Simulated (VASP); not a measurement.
# Cr (Cmcm) in VASP: notebook

The runs below take Cr through single point, with r2SCAN.

All numbers are computed with VASP 6.6.1; they aren't measurements. Logs are shortened: lines on timing, memory, paths and dates and some standing lists are left out, and cuts for length are marked.

## Step 1: The cell of the first run

Symmetry: Cmcm, No. 63, orthorhombic system. The conventional cell has a = 2.297 Å, b = 4.927 Å, c = 4.097 Å, α = 90.00°, β = 90.00°, γ = 90.00°. Cr (site symmetry m2m) has 12 Cr at 2.30 to 2.72 Å within 3.0 Å.

## Step 2: Single point, r2SCAN

Input file POSCAR:

```
Cr
1.0
    1.1484591785     -2.4633230932      0.0000000000
    1.1484591785      2.4633230932      0.0000000000
    0.0000000000      0.0000000000      4.0972248070
Cr
2
Direct
    0.1305047578      0.8694952422      0.7500000000
    0.8694952422      0.1305047578      0.2500000000
```

Input file INCAR.step1:

```
SYSTEM = Cr
PREC = Accurate ; ENCUT = 520
ISMEAR = 0 ; SIGMA = 0.1
LREAL = .False. ; LASPH = .True.
NELM = 100 ; NBANDS = 19
GGA = PE ; ALGO = Normal
EDIFF = 1E-4 ; LWAVE = .True.
LCHARG = .False.
```

Input file INCAR.step2:

```
SYSTEM = Cr
PREC = Accurate ; ENCUT = 520
EDIFF = 1E-6 ; ISMEAR = 0
SIGMA = 0.1 ; LREAL = .False.
LASPH = .True. ; NELM = 100
ALGO = Normal ; ISIF = 2
LWAVE = .False. ; LCHARG = .True.
METAGGA = R2SCAN ; LMIXTAU = .True.
LELF = .True. ; LVHAR = .True.
NBANDS = 19 ; ISTART = 1
```

Input file KPOINTS:

```
regular mesh
0
Gamma
  20 20 10
  0 0 0
```

Potentials or basis: VASP PAW PBE potentials, release 64 (Cr_pv).

Run with:

```console
$ cat potpaw_PBE.64/Cr_pv/POTCAR > POTCAR
$ cp INCAR.step1 INCAR
$ mpirun -np 1 vasp_std > vasp.out
$ cp INCAR.step2 INCAR
$ mpirun -np 1 vasp_std > vasp.out
```

OUTCAR:

```text
SYSTEM = Cr
   PREC = Accurate
   ENCUT = 520
   EDIFF = 1E-6
   ISMEAR = 0
   LREAL = .False.
   LASPH = .True.
   NELM = 100
   ISIF = 2
   METAGGA = R2SCAN
   ISTART = 1

 ion  position               nearest neighbor table
   1  0.131  0.869  0.750-   2 2.42   2 2.42   2 2.63   2 2.63   2 2.63   2 2.63
   2  0.869  0.131  0.250-   1 2.42   1 2.42   1 2.63   1 2.63   1 2.63   1 2.63

  LATTYP: Found a base centered orthorhombic cell.
 ALAT       =     2.2969183570
 B/A-ratio  =     2.1448939060
 C/A-ratio  =     1.7837920945

  Lattice vectors:

 A1 = (   1.1484591785,  -2.4633230932,   0.0000000000)
 A2 = (   1.1484591785,   2.4633230932,   0.0000000000)
 A3 = (   0.0000000000,   0.0000000000,   4.0972248070)

Analysis of symmetry for initial positions (statically):
=====================================================================
 Subroutine PRICEL returns:
 Original cell was already a primitive cell.

 Routine SETGRP: Setting up the symmetry group for a
 base centered orthorhombic supercell.

 Subroutine GETGRP returns: Found  8 space group operations
 (whereof  4 operations were pure point group operations)
 out of a pool of  8 trial point group operations.

The static configuration has the point symmetry C_2h.
 The point group associated with its full space group is D_2h.

Analysis of symmetry for dynamics (positions and initial velocities):
=====================================================================
 Subroutine PRICEL returns:
 Original cell was already a primitive cell.

 Routine SETGRP: Setting up the symmetry group for a
 base centered orthorhombic supercell.

 Subroutine GETGRP returns: Found  8 space group operations
 (whereof  4 operations were pure point group operations)
 out of a pool of  8 trial point group operations.

The dynamic configuration has the point symmetry C_2h.
 The point group associated with its full space group is D_2h.

 Subroutine INISYM returns: Found  8 space group operations
 (whereof  4 operations are pure point group operations),
 and found     1 'primitive' translations

----------------------------------------------------------------------------------------

                                     Primitive cell

  volume of cell :      23.1823

  direct lattice vectors                    reciprocal lattice vectors
     1.148459179 -2.463323093  0.000000000     0.435365931 -0.202977840  0.000000000
     1.148459179  2.463323093  0.000000000     0.435365931  0.202977840  0.000000000
     0.000000000  0.000000000  4.097224807     0.000000000  0.000000000  0.244067643

  length of vectors
     2.717888730  2.717888730  4.097224807     0.480357677  0.480357677  0.244067643

  position of ions in fractional coordinates (direct lattice)
     0.130504758  0.869495242  0.750000000
     0.869495242  0.130504758  0.250000000

  ion indices of the primitive-cell ions
   primitive index   ion index
                 1           1
                 2           2

----------------------------------------------------------------------------------------

 KPOINTS: regular mesh

Automatic generation of k-mesh.
 Grid dimensions read from file:
 generate k-points for:   20   20   10

 Generating k-lattice:

  Cartesian coordinates                     Fractional coordinates (reciprocal lattice)
     0.021768297 -0.010148892  0.000000000     0.050000000  0.000000000  0.000000000
     0.021768297  0.010148892  0.000000000     0.000000000  0.050000000  0.000000000
     0.000000000  0.000000000  0.024406764     0.000000000  0.000000000  0.100000000

  Length of vectors
     0.024017884  0.024017884  0.024406764

  Shift w.r.t. Gamma in fractional coordinates (k-lattice)
     0.000000000  0.000000000  0.000000000

 Subroutine IBZKPT returns following result:
 ===========================================

 Found    666 irreducible k-points:

 Following reciprocal coordinates:
            Coordinates               Weight
  0.000000  0.000000  0.000000      1.000000
  0.050000 -0.000000  0.000000      4.000000
  0.100000  0.000000  0.000000      4.000000
  0.150000  0.000000  0.000000      4.000000
  0.200000  0.000000  0.000000      4.000000
  0.250000  0.000000  0.000000      4.000000
[... 16 lines left out ...]
 -0.400000  0.050000  0.000000      4.000000
 -0.350000  0.050000  0.000000      4.000000
 [... further k-points ...]
   k-points           NKPTS =    666   k-points in BZ     NKDIM =    666   number of bands    NBANDS=     19
   number of dos      NEDOS =    301   number of ions     NIONS =      2
   total plane-waves  NPLWV =  12000
   dimension x,y,z NGX =    20 NGY =   20 NGZ =   30
   dimension x,y,z NGXF=    40 NGYF=   40 NGZF=   60
   ions per type =               2
   NGX,Y,Z   is equivalent  to a cutoff of  12.23, 12.23, 12.17 a.u.
   NGXF,Y,Z  is equivalent  to a cutoff of  24.47, 24.47, 24.35 a.u.
 SYSTEM =  Cr
   PREC   = accura    normal or accurate (medium, high low for compatibility)
   ISTART =      1    job   : 0-new  1-cont  2-samecut
   ICHARG =      0    charge: 1-file 2-atom 10-const
   ISPIN  =      1    spin polarized calculation?
   LNONCOLLINEAR =      F non collinear calculations
   LSORBIT =      F    spin-orbit coupling
   LASPH  =      T    aspherical Exc in radial PAW
   ENCUT  =  520.0 eV  38.22 Ry    6.18 a.u.   5.05  5.05  7.62*2*pi/ulx,y,z
   NELM   =    100;   NELMIN=  2; NELMDL=  0     # of ELM steps
   EDIFF  = 0.1E-05   stopping-criterion for ELM
   LREAL  =      F    real-space projection
[... 7 lines left out ...]
   TEBEG  =    0.0;   TEEND  =   0.0 temperature during run
   PSTRESS=    0.0 pullay stress
   NELECT =      24.0000    total number of electrons
   NUPDOWN=      -1.0000    fix difference up-down
   EMIN   =  10.00;   EMAX   =-10.00  energy-range for DOS
   EFERMI =   0.00;   METHOD = LEGACY
   ISMEAR =     0;   SIGMA  =   0.10  broadening in eV -4-tet -1-fermi 0-gaus
   EFERMI_NEDOS =   21; number of points for ismear=-14 and -15
   IALGO  =     38    algorithm
   IMIX   =      4    mixing-type and parameters
     AMIX     =   0.40;   BMIX     =  1.00
     AMIX_MAG =   1.60;   BMIX_MAG =  1.00
  volume/ion in A,a.u.               =      11.59        78.22
  Fermi-wavevector in a.u.,A,eV,Ry     =   1.656125  3.129622 37.317360  2.742749
  Thomas-Fermi vector in A             =   2.744103
   LORBIT       =      0    0 simple, 1 ext, 2 COOP (PROOUT), +10 PAW based schemes
   METAGGA = R2SCAN    functional components
   LHFCALC =     F    Hartree Fock is set to
   AEXX    =    0.0000 exact exchange contribution
   IVDW    =     0    specifies the selected vdW correction
   LEPSILON=     F    determine dielectric tensor
   LRPA    =     F    only Hartree local field effects (RPA)
 non-spin polarized calculation
 Gauss-broadening in eV      SIGMA  =   0.10
  energy-cutoff  :      520.00
  volume of cell :       23.18
 maximum number of plane-waves:       652
   NGX = 11   NGY = 11   NGZ = 15

 number of electron      23.9999983 magnetization

 Free energy of the ion-electron system (eV)
  ---------------------------------------------------
  ext. energy  EPLUGINS =         0.00000000
  ---------------------------------------------------
  free energy    TOTEN  =       -28.90269962 eV

  energy without entropy =      -28.88958742  energy(sigma->0) =      -28.89614352

 E-fermi :  10.8797     XC(G=0): -14.9177

 val. band max:       10.8795979183   @ k =   0.3500   0.1000   0.4000
 cond. band min:      10.8804882441   @ k =   0.3000   0.1000   0.1000
 fundamental gap:      0.0008903258
 Fermi energy:        10.8796842982

 k-point     1 :       0.0000    0.0000    0.0000
  band No.  band energies     occupation
      1     -34.2728      2.00000
      2     -33.6986      2.00000
      3     -33.4577      2.00000
      4     -33.3133      2.00000
      5     -33.2091      2.00000
      6     -33.1948      2.00000
[... 11 lines left out ...]
     18      13.4112      0.00000
     19      14.1856      0.00000

 k-point     2 :       0.0500   -0.0000    0.0000
  band No.  band energies     occupation
      1     -34.2643      2.00000
      2     -33.6996      2.00000
      3     -33.4610      2.00000
      4     -33.3137      2.00000
      5     -33.2403      2.00000
      6     -33.2245      2.00000
[... 11 lines left out ...]
     18      13.6669      0.00000
     19      14.1869      0.00000

 k-point     3 :       0.1000    0.0000    0.0000
  band No.  band energies     occupation
      1     -34.2393      2.00000
      2     -33.7028      2.00000
      3     -33.4733      2.00000
      4     -33.3277      2.00000
      5     -33.3147      2.00000
      6     -33.3100      2.00000
[... 11 lines left out ...]
     18      14.1856      0.00000
     19      14.5575      0.00000

 k-point     4 :       0.1500    0.0000    0.0000
  band No.  band energies     occupation
      1     -34.1998      2.00000
      2     -33.7093      2.00000
      3     -33.5229      2.00000
      4     -33.4419      2.00000
      5     -33.4306      2.00000
      6     -33.3170      2.00000
[... 11 lines left out ...]
     18      14.1893      0.00000
     19      14.9055      0.00000

 k-point     5 :       0.2000    0.0000    0.0000
  band No.  band energies     occupation
      1     -34.1486      2.00000
      2     -33.7369      2.00000
      3     -33.6552      2.00000
      4     -33.6057      2.00000
      5     -33.4691      2.00000
      6     -33.3210      2.00000
[... 11 lines left out ...]
     18      14.1867      0.00000
     19      14.3885      0.00000
[... 334 lines left out ...]
      2     -34.3212      2.00000
      3     -33.8747      2.00000
      4     -33.7273      2.00000
      5     -33.5458      2.00000
      6     -33.3772      2.00000
[... 11 lines left out ...]
     18      14.2331      0.00000
     19      14.9666      0.00000

 k-point    22 :      -0.4500    0.0500    0.0000
  band No.  band energies     occupation
      1     -34.3937      2.00000
      2     -34.2423      2.00000
      3     -33.8985      2.00000
      4     -33.7344      2.00000
      5     -33.5472      2.00000
      6     -33.3755      2.00000
[... 11 lines left out ...]
     18      14.1970      0.00000
     19      14.3070      0.00000

 k-point    23 :      -0.4000    0.0500    0.0000
  band No.  band energies     occupation
      1     -34.2639      2.00000
      2     -34.1185      2.00000
      3     -33.9415      2.00000
      4     -33.7390      2.00000
      5     -33.5431      2.00000
      6     -33.3685      2.00000
[... 11 lines left out ...]
     18      14.1865      0.00000
     19      14.2619      0.00000

 k-point    24 :      -0.3500    0.0500    0.0000
  band No.  band energies     occupation
      1     -34.0974      2.00000
      2     -33.9972      2.00000
      3     -33.9611      2.00000
      4     -33.7397      2.00000
      5     -33.5334      2.00000
      6     -33.3591      2.00000
[... 11 lines left out ...]
     18      14.1824      0.00000
     19      14.2578      0.00000

 [... further k-points ...]
[... 5 lines left out ...]
  --------------------------------------------------------------------------------------
  -------------------------------------------------------------------------------------
  Total        0.1560535      0.0946550      0.1092152      0.0000000      0.0000000      0.0000000
  in kB       10.7851773      6.5418009      7.5480867      0.0000000      0.0000000      0.0000000
  external PRESSURE =       8.2916883 kB  Pullay stress =       0.0000000 kB

 VOLUME and BASIS-vectors are now :
 -----------------------------------------------------------------------------
  energy-cutoff  :      520.00
  volume of cell :       23.18
      direct lattice vectors                 reciprocal lattice vectors
     1.148459179 -2.463323093  0.000000000     0.435365931 -0.202977840  0.000000000
     1.148459179  2.463323093  0.000000000     0.435365931  0.202977840  0.000000000
     0.000000000  0.000000000  4.097224807     0.000000000  0.000000000  0.244067643

 POSITION                                       TOTAL-FORCE (eV/Angst)
 -----------------------------------------------------------------------------------
      1.14846      1.82037      3.07292         0.000000      0.000515      0.000000
      1.14846     -1.82037      1.02431         0.000000     -0.000515     -0.000000
 -----------------------------------------------------------------------------------
    total drift:                                0.000000     -0.000000      0.000000

  FREE ENERGIE OF THE ION-ELECTRON SYSTEM (eV)
  ---------------------------------------------------
  free  energy   TOTEN  =       -28.9026996238 eV

  energy  without entropy=      -28.8895874239  energy(sigma->0) =      -28.89614352
```

Run time: 5.5 min. Hardware: 1 thread of Intel Xeon 6975P-C (Granite Rapids), shared host; peak memory 0.33 GiB.

What came out:

| Quantity | Value |
| --- | --- |
| Free energy | -28.9027 eV |
| Pressure | 0.8 GPa |
| Band gap on the k mesh | zero (band 12 reaches 11.21 eV, above the bottom of band 13 at 10.48 eV) |

Levels at points of the mesh, in eV from the Fermi level:
```csv
k point,band 10,band 11,band 12,band 13,band 14,band 15
"(0.00, 0.00, 0.00)",-2.13,-0.88,0.20,0.68,1.15,1.19
"(0.50, 0.00, 0.00)",-1.32,-0.44,0.03,0.27,1.98,2.07
"(0.50, 0.50, 0.00)",-2.65,-2.14,-1.61,0.75,2.26,2.75
"(0.00, 0.00, 0.50)",-2.14,-1.22,-1.22,0.72,0.72,0.75
"(0.50, 0.00, 0.50)",-2.44,0.10,0.10,1.37,1.37,2.38
"(0.50, 0.50, 0.50)",-2.96,0.08,0.08,1.74,1.74,2.50
```

Caveat: the PAW data sets were made with another functional, which shifts forces and pressure a little; the run has no spin polarisation. Spin polarisation is off, so any magnetic state and its effect on volume and gap are missing.

## Step 3: Single point, r2SCAN, collinear spin, ferromagnetic start

This run uses another cell than the first one, of 11.50 Å³/atom, 0.992 times its volume.

Input file POSCAR:

```
Cr
1.0
    1.1470505050     -2.4670251200      0.0000000000
    1.1470505050      2.4670251200      0.0000000000
    0.0000000000      0.0000000000      4.0643107400
Cr
2
Direct
    0.1294674200      0.8705325800      0.7500000000
    0.8705325800      0.1294674200      0.2500000000
```

Input file INCAR.step1:

```
SYSTEM = Cr
ALGO = Normal
EDIFF = 1E-4
ENCUT = 520
GGA = PE
ISMEAR = 0
ISPIN = 2
LASPH = .True.
LCHARG = .False.
LMAXMIX = 4
LREAL = .False.
LWAVE = .True.
MAGMOM = 3 3
NBANDS = 23
NELM = 150
PREC = Accurate
SIGMA = 0.1
```

Input file INCAR.step2:

```
SYSTEM = Cr
ALGO = Normal
EDIFF = 1E-6
ENCUT = 520
ISIF = 2
ISMEAR = 0
ISPIN = 2
ISTART = 1
LASPH = .True.
LCHARG = .True.
LELF = .True.
LMAXMIX = 4
LMIXTAU = .True.
LORBIT = 11
LREAL = .False.
LVHAR = .True.
LWAVE = .False.
MAGMOM = 3 3
METAGGA = R2SCAN
NBANDS = 23
NELM = 150
PREC = Accurate
SIGMA = 0.1
```

Input file KPOINTS:

```
k-points
0
Gamma
  8 8 4
  0 0 0
```

Potentials or basis: VASP PAW PBE potentials, release 64 (Cr_pv).

Run with:

```console
$ cat potpaw_PBE.64/Cr_pv/POTCAR > POTCAR
$ cp INCAR.step1 INCAR
$ mpirun -np 1 vasp_std > vasp.out
$ cp INCAR.step2 INCAR
$ mpirun -np 1 vasp_std > vasp.out
```

It took 86 s on 1 thread of Intel Xeon 6975P-C (Granite Rapids), shared host; peak memory 0.17 GiB.

The run converged. Its results:

| Property | Result |
| --- | --- |
| Free energy | -28.8833 eV |
| Pressure | 3.4 GPa |
| Largest force | 0.037 eV/Å |
| Net moment | 0.05 μB per cell |
| Site moments | Cr +0.02 μB |
| Valence electrons inside the program's atomic spheres | Cr 11.33 |

Forces on the atoms (eV/Å):
```
Cr   0.000  0.037  0.000
Cr   0.000 -0.037  0.000
```

Stress tensor (GPa, compression positive):
```
 5.03  0.00  0.00
 0.00 -0.53  0.00
 0.00  0.00  5.84
```

Levels at points of the mesh, in eV from the Fermi level:
Spin up:
| k point | band 8 | band 9 | band 10 | band 11 | band 12 | band 13 | band 14 | band 15 | band 16 | band 17 |
| --- | --- | --- | --- | --- | --- | --- | --- | --- | --- | --- |
| (0.00, 0.00, 0.00) | -4.61 | -2.37 | -2.19 | -0.99 | 0.25 | 0.79 | 1.13 | 1.17 | 1.90 | 2.06 |
| (0.50, 0.00, 0.00) | -4.05 | -3.92 | -1.38 | -0.48 | 0.04 | 0.25 | 1.92 | 2.06 | 2.32 | 3.33 |
| (0.50, 0.50, 0.00) | -3.80 | -2.87 | -2.72 | -2.17 | -1.64 | 0.71 | 2.22 | 2.73 | 2.96 | 3.25 |
| (0.00, 0.00, 0.50) | -6.00 | -2.19 | -2.19 | -1.23 | -1.23 | 0.68 | 0.68 | 0.71 | 0.71 | 2.53 |
| (0.50, 0.00, 0.50) | -4.35 | -2.48 | -2.48 | 0.05 | 0.05 | 1.36 | 1.36 | 2.36 | 2.36 | 3.34 |
| (0.50, 0.50, 0.50) | -4.66 | -3.00 | -3.00 | 0.05 | 0.05 | 1.73 | 1.73 | 2.47 | 2.47 | 2.53 |
Spin down:
```csv
k point,band 8,band 9,band 10,band 11,band 12,band 13,band 14,band 15,band 16,band 17
"(0.00, 0.00, 0.00)",-4.58,-2.34,-2.16,-0.96,0.28,0.79,1.16,1.19,1.93,2.09
"(0.50, 0.00, 0.00)",-4.03,-3.90,-1.36,-0.47,0.07,0.29,1.95,2.09,2.35,3.37
"(0.50, 0.50, 0.00)",-3.79,-2.84,-2.70,-2.16,-1.62,0.74,2.25,2.76,2.99,3.29
"(0.00, 0.00, 0.50)",-6.00,-2.16,-2.16,-1.20,-1.20,0.71,0.71,0.73,0.73,2.56
"(0.50, 0.00, 0.50)",-4.33,-2.46,-2.46,0.08,0.08,1.39,1.39,2.39,2.39,3.39
"(0.50, 0.50, 0.50)",-4.64,-2.97,-2.97,0.06,0.06,1.75,1.75,2.50,2.50,2.57
```

Caveat: the k points lie up to 0.39 Å⁻¹ apart; the starting moments collapsed, and a magnetic state may lie lower; the PAW data sets were made with another functional, which shifts forces and pressure a little.
